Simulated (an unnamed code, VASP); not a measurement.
# Two plane-wave programs on Ge8Mo3W

```
CELL_PARAMETERS angstrom
4.72134 0.00000 0.00000
0.00000 4.72134 0.00000
0.00000 0.00000 8.28665
ATOMIC_POSITIONS crystal
Ge 0.00000 0.00000 0.33821
Ge 0.00000 0.50000 0.83775
Ge 0.50000 0.00000 0.83775
Ge 0.50000 0.50000 0.33864
Ge 0.00000 0.00000 0.66179
Ge 0.00000 0.50000 0.16225
Ge 0.50000 0.00000 0.16225
Ge 0.50000 0.50000 0.66136
Mo 0.00000 0.00000 0.00000
Mo 0.00000 0.50000 0.50000
Mo 0.50000 0.00000 0.50000
W 0.50000 0.50000 0.00000
```

Alike in both runs: functional PBE; k mesh 8 × 8 × 6; occupations gaussian, width 0.1 eV; no spin polarisation.

The unnamed code relaxed the structure, and its values are those at the end. VASP's run is a single point on that final structure, the one shown.

|  | VASP | unnamed code |
| --- | --- | --- |
| version | VASP 6.6.1 | unnamed code |
| potentials or method | VASP PAW PBE potentials, release 64 (Ge_d, Mo_sv, W_sv) | scalar-relativistic, plane waves, PAW |
| plane-wave cutoff (eV) | 520 | 420 |
| valence electrons in the cell | 168 | 168 |

|  | VASP | unnamed code | unnamed code less VASP |
| --- | --- | --- | --- |
| gap on the k mesh at the Fermi level (eV) | none | none | - |
| pressure (GPa) | 0.3 | 0.0 | -0.26 |
| rms of the force components (eV/Å) | 0.003 | 0.000 | -0.0030 |

A gap of «none» marks a metal or a gap that the smearing closes. The functional is the same, so the differences come from potentials, cutoffs and numerics.

Neither program's run includes spin-orbit coupling.

Time and hardware:

- unnamed code: 41 s of wall time on 4 threads of an Arm Neoverse V2, started by `dft run input.yaml --threads 4 --pin off --max-ram 8192MiB --backend cpu --events-out ev --progress --plain --runs-dir out`.

Each time is that of a single run on a host shared with other jobs, which can slow it. The unnamed code's time covers its whole relaxation, of 2 steps. The unnamed code was a development build. These times show the scale of the cost.
